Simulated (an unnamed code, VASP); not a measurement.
# BiP2: VASP beside the unnamed code

INCAR

```
ALGO = Normal
EDIFF = 1E-6
EDIFFG = -0.04
ENCUT = 600
GGA = PE
IBRION = 2
ISIF = 3
ISMEAR = 0
LASPH = True
LCHARG = False
LREAL = False
LWAVE = False
NELM = 80
NSW = 90
PREC = Accurate
SIGMA = 0.1
```

Contents of KPOINTS:

```
k-points
0
Gamma
  6 6 6
```

File POSCAR:

```
BiP2
1.0
    1.9306125500      1.1146396700      4.9511819700
   -1.9306125500      1.1146396700      4.9511819700
    0.0000000000     -2.2292793500      4.9511819700
Bi P
1 2
Direct
    0.0000000000      0.0000000000      0.0000000000
    0.4160641100      0.4160641100      0.4160641100
    0.5839358900      0.5839358900      0.5839358900
```

Input for the unnamed code:

```yaml
crystal:
  lattice:
    - [1.93061255, 1.11463967, 4.95118197]
    - [-1.93061255, 1.11463967, 4.95118197]
    - [0.0, -2.22927935, 4.95118197]
  atoms:
    - { symbol: Bi, position: [0.0, 0.0, 0.0] }
    - { symbol: P, position: [0.41606411, 0.41606411, 0.41606411] }
    - { symbol: P, position: [0.58393589, 0.58393589, 0.58393589] }
basis:
  ecutwfc: 420
kpoints:
  mp_grid: { grid: [6, 6, 6] }
hamiltonian:
  xc: pbe
scf:
  occupations: { method: gaussian, width: 0.1 }
  lower_state_search: "off"
output:
  forces: true
  stress: true
  eigenvalues: true
relax:
  adjacent_minimum: "off"
  f_tol: 0.04
  max_steps: 70
  cell: { stress_tol: 0.4 }
```

Alike in both runs: task relaxation of cell and atoms; functional PBE; k mesh 6 × 6 × 6; occupations gaussian, width 0.1 eV; no spin polarisation.

|  | VASP | unnamed code |
| --- | --- | --- |
| version | VASP 6.6.1 | unnamed code |
| potentials or method | VASP PAW PBE potentials, release 64 (Bi_d, P) | scalar-relativistic, plane waves, PAW |
| plane-wave cutoff (eV) | 600 | 420 |
| valence electrons in the cell | 25 | 25 |

VASP gave:

| Property | Result |
| --- | --- |
| gap on the k mesh at the Fermi level, each at its own relaxed structure (eV) | none |
| relaxed volume (Å³/atom) | 27.48 |
| relaxed length of the cell vector where the two differ most in proportion (Å) | 5.390 |

What did the unnamed code give for the same quantities?

gap on the k mesh at the Fermi level, each at its own relaxed structure (eV): none; relaxed volume (Å³/atom): 27.39; relaxed length of the cell vector where the two differ most in proportion (Å): 5.388.

A gap of «none» marks a metal or a gap that the smearing closes.

Neither program's run includes spin-orbit coupling. Noted on VASP's run: the volume moved by over 15 %.

How long it took:

- unnamed code: 73 s of wall time on 1 thread of an Intel Xeon Platinum 8259CL (Skylake/Cascade Lake), started by `dft run input.yaml --threads 1 --pin off --max-ram 2560MiB --backend cpu --events-out ev --progress --plain --runs-dir out`.

Each time is that of a single run on a shared host, so it is rough. The unnamed code's time covers its whole relaxation, of 11 steps. The unnamed code was a development build. These times show the scale of the cost.
